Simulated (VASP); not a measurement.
# Li2Se (Fm-3m) in VASP: G0W0 quasiparticle levels with r2SCAN

Aim: the G0W0 quasiparticle levels of Li2Se with r2SCAN.

Program: VASP 6.6.1. These are calculated values, not measurements. Logs are shortened: lines on timing, memory, paths and dates and some standing lists are left out, and cuts for length are marked.

## Step 1: The cell of the first run

Symmetry: Fm-3m, No. 225, cubic system. Conventional cell: a = 5.987 Å, b = 5.987 Å, c = 5.987 Å, α = 90.00°, β = 90.00°, γ = 90.00°. Li (site symmetry -43m) has 4 Se at 2.59 Å and 6 Li at 2.99 Å within 3.4 Å. Within 3.4 Å of Se (site symmetry m-3m) lie 8 Li at 2.59 Å.

## Step 2: G0W0 quasiparticle levels, r2SCAN

File POSCAR:

```
Li2Se
1.0
    0.0000000000      2.9934588661      2.9934588661
    2.9934588661      0.0000000000      2.9934588661
    2.9934588661      2.9934588661      0.0000000000
Li Se
2 1
Direct
    0.2500000000      0.2500000000      0.2500000000
    0.7500000000      0.7500000000      0.7500000000
    0.0000000000      0.0000000000      0.0000000000
```

File INCAR.step1:

```
SYSTEM = Li2Se
  ALGO = Normal
  EDIFF = 1E-8
  ENCUT = 500
  ISMEAR = 0
  LASPH = .TRUE.
  LCHARG = .FALSE.
  LMIXTAU = .TRUE.
  LREAL = .FALSE.
  LWAVE = .TRUE.
  METAGGA = R2SCAN
  NELM = 100
  PREC = Accurate
  SIGMA = 0.01
```

File INCAR.step2:

```
SYSTEM = Li2Se
  ALGO = Exact
  EDIFF = 1E-8
  ENCUT = 500
  ISMEAR = 0
  ISTART = 1
  LASPH = .TRUE.
  LCHARG = .FALSE.
  LMIXTAU = .TRUE.
  LOPTICS = .TRUE.
  LREAL = .FALSE.
  LWAVE = .TRUE.
  METAGGA = R2SCAN
  NBANDS = 75
  NELM = 1
  PREC = Accurate
  SIGMA = 0.01
```

File INCAR.step3:

```
SYSTEM = Li2Se
  ALGO = EVGW0
  EDIFF = 1E-8
  ENCUT = 500
  ENCUTGW = 150.0
  ISMEAR = 0
  ISTART = 1
  LASPH = .TRUE.
  LCHARG = .FALSE.
  LMIXTAU = .TRUE.
  LREAL = .FALSE.
  LWAVE = .FALSE.
  METAGGA = R2SCAN
  NBANDS = 75
  NBANDSGW = 12
  NELMGW = 1
  NOMEGA = 96
  OMEGAMAX = 20
  PREC = Accurate
  PRECFOCK = Fast
  SIGMA = 0.01
```

File KPOINTS:

```
k-points
0
G
  4 4 4
  0 0 0
```

Potentials or basis: VASP PAW PBE potentials, release 64 (Li_GW, Se_GW).

Launch:

```
> cat potpaw_PBE.64/Li_GW/POTCAR potpaw_PBE.64/Se_GW/POTCAR > POTCAR
> cp INCAR.step1 INCAR
> mpirun -np 1 vasp_std > vasp.out
> cp INCAR.step2 INCAR
> mpirun -np 1 vasp_std > vasp.out
> cp INCAR.step3 INCAR
> mpirun -np 1 vasp_std > vasp.out
```

OUTCAR:

```text
SYSTEM = Li2Se
   EDIFF = 1E-8
   ENCUT = 500
   ENCUTGW = 150.0
   ISMEAR = 0
   ISTART = 1
   LASPH = .TRUE.
   LREAL = .FALSE.
   METAGGA = R2SCAN
   NELMGW = 1
   PREC = Accurate
   PRECFOCK = Fast

 ion  position               nearest neighbor table
   1  0.250  0.250  0.250-   3 2.59   3 2.59   3 2.59   3 2.59   2 2.99   2 2.99   2 2.99   2 2.99
                             2 2.99   2 2.99
   2  0.750  0.750  0.750-   3 2.59   3 2.59   3 2.59   3 2.59   1 2.99   1 2.99   1 2.99   1 2.99
                             1 2.99   1 2.99
   3  0.000  0.000  0.000-   1 2.59   2 2.59   2 2.59   2 2.59   2 2.59   1 2.59   1 2.59   1 2.59

  LATTYP: Found a face centered cubic cell.
 ALAT       =     5.9869177322

  Lattice vectors:

 A1 = (   0.0000000000,   2.9934588661,   2.9934588661)
 A2 = (   2.9934588661,   0.0000000000,   2.9934588661)
 A3 = (   2.9934588661,   2.9934588661,   0.0000000000)

Analysis of symmetry for initial positions (statically):
=====================================================================
 Subroutine PRICEL returns:
 Original cell was already a primitive cell.

 Routine SETGRP: Setting up the symmetry group for a
 face centered cubic supercell.

 Subroutine GETGRP returns: Found 48 space group operations
 (whereof 48 operations were pure point group operations)
 out of a pool of 48 trial point group operations.

The static configuration has the point symmetry O_h .

Analysis of symmetry for dynamics (positions and initial velocities):
=====================================================================
 Subroutine PRICEL returns:
 Original cell was already a primitive cell.

 Routine SETGRP: Setting up the symmetry group for a
 face centered cubic supercell.

 Subroutine GETGRP returns: Found 48 space group operations
 (whereof 48 operations were pure point group operations)
 out of a pool of 48 trial point group operations.

The dynamic configuration has the point symmetry O_h .

 Subroutine INISYM returns: Found 48 space group operations
 (whereof 48 operations are pure point group operations),
 and found     1 'primitive' translations

----------------------------------------------------------------------------------------

                                     Primitive cell

  volume of cell :      53.6475

  direct lattice vectors                    reciprocal lattice vectors
     0.000000000  2.993458866  2.993458866    -0.167030857  0.167030857  0.167030857
     2.993458866  0.000000000  2.993458866     0.167030857 -0.167030857  0.167030857
     2.993458866  2.993458866  0.000000000     0.167030857  0.167030857 -0.167030857

  length of vectors
     4.233390127  4.233390127  4.233390127     0.289305931  0.289305931  0.289305931

  position of ions in fractional coordinates (direct lattice)
     0.250000000  0.250000000  0.250000000
     0.750000000  0.750000000  0.750000000
     0.000000000  0.000000000  0.000000000

  ion indices of the primitive-cell ions
   primitive index   ion index
                 1           1
                 2           2
                 3           3

----------------------------------------------------------------------------------------

 KPOINTS: k-points

Automatic generation of k-mesh.
 Grid dimensions read from file:
 generate k-points for:    4    4    4

 Generating k-lattice:

  Cartesian coordinates                     Fractional coordinates (reciprocal lattice)
    -0.041757714  0.041757714  0.041757714     0.250000000  0.000000000  0.000000000
     0.041757714 -0.041757714  0.041757714     0.000000000  0.250000000  0.000000000
     0.041757714  0.041757714 -0.041757714     0.000000000  0.000000000  0.250000000

  Length of vectors
     0.072326483  0.072326483  0.072326483

  Shift w.r.t. Gamma in fractional coordinates (k-lattice)
     0.000000000  0.000000000  0.000000000

 Subroutine IBZKPT returns following result:
 ===========================================

 Found      8 irreducible k-points:

 Following reciprocal coordinates:
            Coordinates               Weight
  0.000000  0.000000  0.000000      1.000000
  0.250000  0.000000  0.000000      8.000000
  0.500000  0.000000  0.000000      4.000000
  0.250000  0.250000  0.000000      6.000000
  0.500000  0.250000  0.000000     24.000000
 -0.250000  0.250000  0.000000     12.000000
  0.500000  0.500000  0.000000      3.000000
 -0.250000  0.500000  0.250000      6.000000
   k-points           NKPTS =      8   k-points in BZ     NKDIM =     64   number of bands    NBANDS=     75
   number of dos      NEDOS =    301   number of ions     NIONS =      3
   total plane-waves  NPLWV =  32768
   dimension x,y,z NGX =    32 NGY =   32 NGZ =   32
   dimension x,y,z NGXF=    64 NGYF=   64 NGZF=   64
   ions per type =               2   1
   NGX,Y,Z   is equivalent  to a cutoff of  12.57, 12.57, 12.57 a.u.
   NGXF,Y,Z  is equivalent  to a cutoff of  25.13, 25.13, 25.13 a.u.
 SYSTEM =  Li2Se
   PREC   = accura    normal or accurate (medium, high low for compatibility)
   ISTART =      1    job   : 0-new  1-cont  2-samecut
   ICHARG =      0    charge: 1-file 2-atom 10-const
   ISPIN  =      1    spin polarized calculation?
   LNONCOLLINEAR =      F non collinear calculations
   LSORBIT =      F    spin-orbit coupling
   LASPH  =      T    aspherical Exc in radial PAW
   ENCUT  =  500.0 eV  36.75 Ry    6.06 a.u.   7.72  7.72  7.72*2*pi/ulx,y,z
   NELM   =     60;   NELMIN=  2; NELMDL=  0     # of ELM steps
   EDIFF  = 0.1E-07   stopping-criterion for ELM
   LREAL  =      F    real-space projection
   EDIFFG = 0.1E-06   stopping-criterion for IOM
   NSW    =      0    number of steps for IOM
   IBRION =     -1    ionic relax: 0-MD 1-quasi-New 2-CG
   NFREE  =      0    steps in history (QN), initial steepest desc. (CG)
   ISIF   =      0    stress and relaxation
   ISYM   =      3    0-nonsym 1-usesym 2-fastsym
   POTIM  = 0.5000    time-step for ionic-motion
   TEBEG  =    0.0;   TEEND  =   0.0 temperature during run
   PSTRESS=    0.0 pullay stress
   NELECT =       8.0000    total number of electrons
   NUPDOWN=      -1.0000    fix difference up-down
   EMIN   =  10.00;   EMAX   =-10.00  energy-range for DOS
   EFERMI =   0.00;   METHOD = LEGACY
   ISMEAR =     0;   SIGMA  =   0.01  broadening in eV -4-tet -1-fermi 0-gaus
   EFERMI_NEDOS =   21; number of points for ismear=-14 and -15
   IALGO  =     38    algorithm
   IMIX   =      4    mixing-type and parameters
     AMIX     =   0.40;   BMIX     =  1.00
     AMIX_MAG =   1.60;   BMIX_MAG =  1.00
  volume/ion in A,a.u.               =      17.88       120.68
  Fermi-wavevector in a.u.,A,eV,Ry     =   0.868137  1.640541 10.254189  0.753662
  Thomas-Fermi vector in A             =   1.986772
   LORBIT       =      0    0 simple, 1 ext, 2 COOP (PROOUT), +10 PAW based schemes
   METAGGA = R2SCAN    functional components
   LHFCALC =     T    Hartree Fock is set to
   PRECFOCK=fast      Normal, Fast or Accurate (Low or Medium for compatibility)
   ENCUT4O =  -1.0   cutoff for four orbital integrals eV
   NKREDX  =     1    reduce k-point grid by
   NKREDY  =     1    reduce k-point grid by
   NKREDZ  =     1    reduce k-point grid by
   AEXX    =    1.0000 exact exchange contribution
   HFSCREEN=    0.0000 screening length (either q_TF or 0.3 A-1)
   HFSCREENC=   0.0000 screening length for correlation (either q_TF or 0.3 A-1)
   ENCUTFOCK=  -1.0 apply spherical cutoff to Coloumb kernel
   IVDW    =     0    specifies the selected vdW correction
   LEPSILON=     F    determine dielectric tensor
   LRPA    =     F    only Hartree local field effects (RPA)
   LRPAFORCE           =     F    calculate RPA forces
   ENCUTGW             = 150.0    cutoff for response function in eV
   ENCUTGWSOFT         = 120.0    soft cutoff for Coulomb kernel in GW response function in eV
   ENCUTLF             =  -1.0    cutoff for local field effects
   NELMGW              =     1    number of iterations in solving QP/BSE equation
   NELMHF              =     1    number of iterations in the inner HF iteration
   NKREDLFX            =     1    NKREDLFY  =   1   NKREDLFZ  =   1
 non-spin polarized calculation
 Gauss-broadening in eV      SIGMA  =   0.01
  energy-cutoff  :      500.00
  volume of cell :       53.65
 maximum number of plane-waves:      1380
 NGX is ok and might be reduce to    32
  NGX = 18; NGY = 18; NGZ = 18
   NGX = 15   NGY = 15   NGZ = 15
 maximum number of plane-waves:       229
 NGX is ok and might be reduce to    18

 QP shifts <psi_nk| G(iteration)W_0 |psi_nk>: iteration 1
 for sc-GW calculations column KS-energies equals QP-energies in previous step
 and V_xc(KS)=  KS-energies - (<T + V_ion + V_H > + <T+V_H+V_ion>^1  + <V_x>^1)

 k-point   1 :       0.0000    0.0000    0.0000
  band No.  KS-energies  QP-energies   sigma(KS)   V_xc(KS)     V^pw_x(r,r')   Z            occupation Imag(sigma)

      1     -12.7112     -13.1060     -13.7016     -13.1950     -19.7587       0.7796       2.0000       1.4439
      2      -0.8920      -1.6554     -13.1613     -12.1974     -14.7564       0.7920       2.0000       0.0357
      3      -0.8920      -1.6554     -13.1613     -12.1974     -14.7564       0.7920       2.0000       0.0357
      4      -0.8920      -1.6554     -13.1613     -12.1974     -14.7564       0.7920       2.0000       0.0357
      5       3.1854       3.5715      -6.7288      -7.2021      -3.5148       0.8157       0.0000      -0.0475
      6       5.4375       6.0071      -6.6305      -7.3323      -3.3101       0.8117       0.0000      -0.0510
      7       5.4375       6.0071      -6.6305      -7.3323      -3.3101       0.8117       0.0000      -0.0510
      8       5.4375       6.0071      -6.6305      -7.3323      -3.3101       0.8117       0.0000      -0.0510
      9      10.3332      10.9202      -7.4446      -8.1939      -3.5122       0.7833       0.0000      -0.1265
     10      10.3332      10.9202      -7.4446      -8.1939      -3.5122       0.7833       0.0000      -0.1265
     11      11.0244      11.0221      -5.7779      -5.7748      -1.2928       0.7685       0.0000      -0.2301
     12      11.0244      11.0221      -5.7779      -5.7748      -1.2928       0.7685       0.0000      -0.2301

 k-point   2 :       0.2500    0.0000    0.0000
  band No.  KS-energies  QP-energies   sigma(KS)   V_xc(KS)     V^pw_x(r,r')   Z            occupation Imag(sigma)

      1     -12.5228     -12.7808     -13.6720     -13.3432     -19.8050       0.7848       2.0000       1.4094
      2      -2.6518      -3.6198     -11.9618     -10.7082     -13.8554       0.7721       2.0000       0.0497
      3      -1.1787      -1.9754     -12.9606     -11.9515     -14.5985       0.7894       2.0000       0.0367
      4      -1.1787      -1.9754     -12.9606     -11.9515     -14.5985       0.7894       2.0000       0.0367
      5       4.3463       4.8030      -6.8928      -7.4571      -3.5681       0.8094       0.0000      -0.0516
      6       5.9779       6.5311      -6.6790      -7.3646      -3.2660       0.8068       0.0000      -0.0558
      7       5.9779       6.5311      -6.6790      -7.3646      -3.2660       0.8068       0.0000      -0.0558
      8       6.7180       7.2618      -7.3889      -8.0739      -3.8132       0.7938       0.0000      -0.0669
      9       8.8807       9.3005      -6.7229      -7.2591      -2.8129       0.7830       0.0000      -0.1012
     10       8.8807       9.3005      -6.7229      -7.2591      -2.8129       0.7830       0.0000      -0.1012
     11      11.4183      11.4203      -6.2137      -6.2163      -1.7020       0.7657       0.0000      -0.2764
     12      15.1523      15.1601      -6.3931      -6.4033      -1.4046       0.7597       0.0000      -0.4514
[... 68 lines left out ...]
      1     -12.1896     -12.2994     -13.7703     -13.6277     -19.9010       0.7699       2.0000       1.2895
      2      -3.2155      -4.2704     -12.0306     -10.6515     -14.1805       0.7649       2.0000       0.0608
      3      -2.3357      -3.2632     -12.2805     -11.0873     -14.1552       0.7774       2.0000       0.0464
      4      -2.3357      -3.2632     -12.2805     -11.0873     -14.1552       0.7774       2.0000       0.0464
      5       2.5759       2.9075      -6.1125      -6.5156      -3.1309       0.8226       0.0000      -0.0447
      6       5.9436       6.4299      -6.8527      -7.4564      -3.4668       0.8056       0.0000      -0.0546
      7      10.4702      10.7662      -7.4378      -7.8337      -2.9362       0.7478       0.0000      -0.1855
      8      10.4702      10.7662      -7.4378      -7.8337      -2.9362       0.7478       0.0000      -0.1855
      9      11.6274      11.9242      -8.3226      -8.7251      -3.5821       0.7373       0.0000      -0.2685
     10      11.8335      12.4688      -7.3214      -8.1486      -3.0574       0.7680       0.0000      -0.1600
     11      11.8335      12.4688      -7.3214      -8.1486      -3.0574       0.7680       0.0000      -0.1600
     12      13.1268      13.5448      -6.7138      -7.2521      -2.1843       0.7763       0.0000      -0.3634

 k-point   8 :      -0.2500    0.5000    0.2500
  band No.  KS-energies  QP-energies   sigma(KS)   V_xc(KS)     V^pw_x(r,r')   Z            occupation Imag(sigma)

      1     -12.1823     -12.2624     -13.7523     -13.6416     -19.9111       0.7242       2.0000       1.2597
      2      -2.8190      -3.8165     -12.1141     -10.8181     -14.1268       0.7697       2.0000       0.0531
      3      -2.8190      -3.8165     -12.1141     -10.8181     -14.1268       0.7697       2.0000       0.0531
      4      -2.6412      -3.5883     -11.7855     -10.5645     -13.6413       0.7757       2.0000       0.0481
      5       4.7414       5.1619      -7.1537      -7.6735      -3.9744       0.8090       0.0000      -0.0534
      6       6.2960       6.7554      -6.4511      -7.0260      -2.7375       0.7991       0.0000      -0.0677
      7       7.9069       8.4376      -7.1868      -7.8596      -3.4629       0.7888       0.0000      -0.0742
      8       7.9069       8.4376      -7.1868      -7.8596      -3.4629       0.7888       0.0000      -0.0742
      9      11.2777      11.5358      -7.4803      -7.8277      -2.8499       0.7431       0.0000      -0.2324
     10      11.2777      11.5358      -7.4803      -7.8277      -2.8499       0.7431       0.0000      -0.2324
     11      12.0419      12.7141      -7.5270      -8.4012      -3.2444       0.7689       0.0000      -0.1736
     12      13.7139      14.3479      -7.7880      -8.5938      -3.2785       0.7869       0.0000      -0.3625
```

Wall time 7.9 min (1 thread of Intel Xeon 8259CL, shared host); peak memory 0.57 GiB.

What came out:

```yaml
Quasiparticle_gap: 4.56 eV
Least_direct_quasiparticle_gap: 5.23 eV
Band_gap_of_the_starting_levels_on_the_mesh: 3.47 eV
Least_direct_gap_of_the_starting_levels_on_the_mesh: 4.08 eV
```

Caveat: the k points lie up to 0.45 Å⁻¹ apart; bands, screening cutoff and mesh are small and nothing is extrapolated, so the quasiparticle values aren't converged.
